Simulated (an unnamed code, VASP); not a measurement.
**MoSeS: VASP beside the unnamed code**

Contents of INCAR:

```
SYSTEM = MoSeS
PREC = Accurate ; ENCUT = 400
EDIFF = 1E-6 ; ISMEAR = 0
SIGMA = 0.02 ; LREAL = .False.
LASPH = .True. ; NELM = 120
ALGO = Normal ; ISIF = 2
LWAVE = .False. ; LCHARG = .False.
LDIPOL = .True. ; IDIPOL = 3
DIPOL = 0.5 0.5 0.501 ; GGA = PE
NBANDS = 20 ; GGA_COMPAT = .False.
NELMDL = -8
```

KPOINTS

```
Automatic mesh
0
Gamma
  12 12 1
  0 0 0
```

Contents of POSCAR:

```
MoSeS
1.0
    3.2512252150      0.0000000000      0.0000000000
   -1.6256126070      2.8156436300      0.0000000000
    0.0000000000      0.0000000000     26.4637467560
Mo Se S
1 1 1
Direct
    0.0000000000      0.0000000000      0.5033200088
    0.3333333333      0.6666666667      0.4389377210
    0.3333333333      0.6666666667      0.5610622790
```

Input for the unnamed code:

```yaml
crystal:
  lattice:
    - [3.251225215, 0.0, 0.0]
    - [-1.625612607, 2.81564363, 0.0]
    - [0.0, 0.0, 26.463746756]
  atoms:
    - { symbol: Mo, position: [0.0, 0.0, 0.5033200088] }
    - { symbol: Se, position: [0.3333333333, 0.6666666667, 0.438937721] }
    - { symbol: S, position: [0.3333333333, 0.6666666667, 0.561062279] }
  periodic: [true, true, false]
basis:
  ecutwfc: 420
kpoints:
  mp_grid: { grid: [12, 12, 1] }
  band_path:
    path:
      - [0.0, 0.0, 0.0]
      - [0.013443708, 0.0, 0.0]
      - [0.486556292, 0.0, 0.0]
      - [0.055555556, 0.0, 0.0]
      - [0.111111111, 0.0, 0.0]
      - [0.166666667, 0.0, 0.0]
      - [0.222222222, 0.0, 0.0]
      - [0.277777778, 0.0, 0.0]
      - [0.333333333, 0.0, 0.0]
      - [0.388888889, 0.0, 0.0]
      - [0.444444444, 0.0, 0.0]
      - [0.5, 0.0, 0.0]
      - [0.492238272, 0.015523457, 0.0]
      - [0.341095062, 0.317809876, 0.0]
      - [0.481481481, 0.037037037, 0.0]
      - [0.462962963, 0.074074074, 0.0]
      - [0.444444444, 0.111111111, 0.0]
      - [0.425925926, 0.148148148, 0.0]
      - [0.407407407, 0.185185185, 0.0]
      - [0.388888889, 0.222222222, 0.0]
      - [0.37037037, 0.259259259, 0.0]
      - [0.351851852, 0.296296296, 0.0]
      - [0.333333333, 0.333333333, 0.0]
      - [0.325571605, 0.325571605, 0.0]
      - [0.007761728, 0.007761728, 0.0]
      - [0.296296296, 0.296296296, 0.0]
      - [0.259259259, 0.259259259, 0.0]
      - [0.222222222, 0.222222222, 0.0]
      - [0.185185185, 0.185185185, 0.0]
      - [0.148148148, 0.148148148, 0.0]
      - [0.111111111, 0.111111111, 0.0]
      - [0.074074074, 0.074074074, 0.0]
      - [0.037037037, 0.037037037, 0.0]
    npoints: 1
scf:
  occupations: { method: gaussian, width: 0.02 }
  n_extra_bands: 6
hamiltonian:
  xc: pbe
  pseudopotentials: { kind: paw, paw: { folder: soft_1 } }
output:
  eigenvalues: true
  forces: true
  stress: true
```

Alike in both runs: task single point; functional PBE; k mesh 12 × 12 × 1; occupations gaussian, width 0.02 eV; no spin polarisation.

|  | VASP | unnamed code |
| --- | --- | --- |
| version | VASP 6.6.1 | unnamed code |
| potentials or method | VASP PAW PBE potentials, release 64 (Mo_sv, Se, S), cutoff 400 eV | plane-wave PAW, scalar-relativistic |
| valence electrons in the cell | 26 | 36 |

VASP gave:

| Property | Result |
| --- | --- |
| gap on the k mesh at the Fermi level (eV) | 1.56 |
| rms of the force components (eV/Å) | 0.019 |

Which values does the unnamed code return?

gap on the k mesh at the Fermi level (eV): 1.56; rms of the force components (eV/Å): 0.000.

Atom by atom the forces differ by 0.019 eV/Å (rms over components). VASP's potentials hold 26 valence electrons a cell and the unnamed code's 36, so a difference there can come from the potentials and not from the codes. The unnamed code's warnings: slab cell height set.

Run times:

- unnamed code: 1.7 s of wall time on 8 threads of an AMD EPYC 9R45 (Zen 5), started by `dft run input.yaml --threads 8 --pin off --max-ram 22528MiB --backend cpu --events-out ev --progress --plain --runs-dir out`.

Each time is that of a single run on a shared host, so it is rough. A time includes anything else that the run computed. The unnamed code was a development build. These times show the scale of the cost.
